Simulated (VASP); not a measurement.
Input of a VASP 6.6.1 run:

Contents of POSCAR:

```
TiN
1.0
    0.0000000000      2.1162573850      2.1162573850
    2.1162573850      0.0000000000      2.1162573850
    2.1162573850      2.1162573850      0.0000000000
Ti N
1 1
Direct
    0.5000000000      0.5000000000      0.5000000000
    0.0000000000      0.0000000000      0.0000000000
```

The input INCAR.step1:

```
SYSTEM = TiN
PREC = Accurate ; ENCUT = 520
ISMEAR = 1 ; SIGMA = 0.025
LREAL = .FALSE. ; LASPH = .TRUE.
NELM = 150 ; ISPIN = 2
MAGMOM = 1 0 ; LMAXMIX = 4
NBANDS = 20 ; GGA = PE
ALGO = Normal ; EDIFF = 1E-4
LWAVE = .TRUE. ; LCHARG = .FALSE.
```

Contents of INCAR.step2:

```
SYSTEM = TiN
PREC = Accurate ; ENCUT = 520
EDIFF = 1E-6 ; ISMEAR = 1
SIGMA = 0.025 ; LREAL = .FALSE.
LASPH = .TRUE. ; NELM = 150
ALGO = Normal ; ISIF = 2
LWAVE = .FALSE. ; LCHARG = .TRUE.
ISPIN = 2 ; MAGMOM = 1 0
LORBIT = 11 ; LMAXMIX = 4
METAGGA = R2SCAN ; LMIXTAU = .TRUE.
LELF = .TRUE. ; LVHAR = .TRUE.
NBANDS = 20 ; ISTART = 1
```

KPOINTS

```
Automatic mesh
0
G
  14 14 14
  0 0 0
```

Potentials or basis: VASP PAW PBE potentials, release 64 (Ti_sv, N).

Run with:

```console
$ cat potpaw_PBE.64/Ti_sv/POTCAR potpaw_PBE.64/N/POTCAR > POTCAR
$ cp INCAR.step1 INCAR
$ mpirun -np 1 vasp_std > vasp.out
$ cp INCAR.step2 INCAR
$ mpirun -np 1 vasp_std > vasp.out
```

What does it give for the pressure?

1.6 GPa.

What does it give for the net moment?

0.00 μB per cell.

Caveat: the PAW data sets were made with another functional, which shifts forces and pressure a little.

Run time: the r2SCAN single point behind this (2 atoms in its input) took 3.9 min on one MPI rank of Intel Xeon Platinum 8488C (Sapphire Rapids). The host was shared, so the time is rough.
